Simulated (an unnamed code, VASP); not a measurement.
**NiO: VASP beside the unnamed code**

```
Ni O
1.0
    -2.13379   -2.13379    4.26758
    -4.26758   -2.13379    2.13379
    -2.13379   -4.26758    2.13379
Ni O
2 2
Direct
  0.00000 0.00000 0.00000
  0.50000 0.50000 0.50000
  0.25000 0.25000 0.25000
  0.75000 0.75000 0.75000
```

Alike in both runs: task single point; functional PBE; k mesh 5 × 5 × 5; occupations gaussian, width 0.05 eV; collinear spin; Hubbard terms Ni d U = 6.2 eV.

```csv
,VASP,unnamed code
version,VASP 6.6.1,unnamed code
potentials or method,"VASP PAW PBE potentials, release 64 (Ni, O)","scalar-relativistic, plane waves, PAW"
plane-wave cutoff (eV),600,420
valence electrons in the cell,32,48
```

The unnamed code gave:

- gap on the k mesh at the Fermi level (eV): 2.73
- least direct gap on the mesh (eV): 3.44
- pressure (GPa): -2.1
- net moment per atom (μB): 0.00
- size of the moment on the site where the two differ most (μB): 1.69

Q: Estimate VASP's values.

A: gap on the k mesh at the Fermi level (eV): 2.99; least direct gap on the mesh (eV): 3.60; pressure (GPa): -9.9; net moment per atom (μB): 0.00; size of the moment on the site where the two differ most (μB): 1.76.

Site moments also hang on the region over which each program counts them. The programs project onto different local orbitals, so the same U acts differently, and such runs can settle in different states. VASP's potentials hold 32 valence electrons a cell and the unnamed code's 48, so a difference there can come from the potentials and not from the codes.

The k mesh is coarse, so the values compare programs but aren't converged.

Time and hardware:

|  | VASP | unnamed code |
| --- | --- | --- |
| wall time | not given | 2.8 s |
| run on | 1 core | 4 threads |
| processor | virtual AMD Turin | Arm Neoverse V1 |
| launch command | `mpirun -np 1 vasp_std > vasp.out` | `dft run input.yaml --threads 4 --pin off --max-ram 10240MiB --backend cpu --events-out ev --progress --plain --runs-dir out` |

Each time is that of a single run on a host shared with other jobs, which can slow it. A time includes anything else that the run computed. The unnamed code was a development build. These times show the scale of the cost.
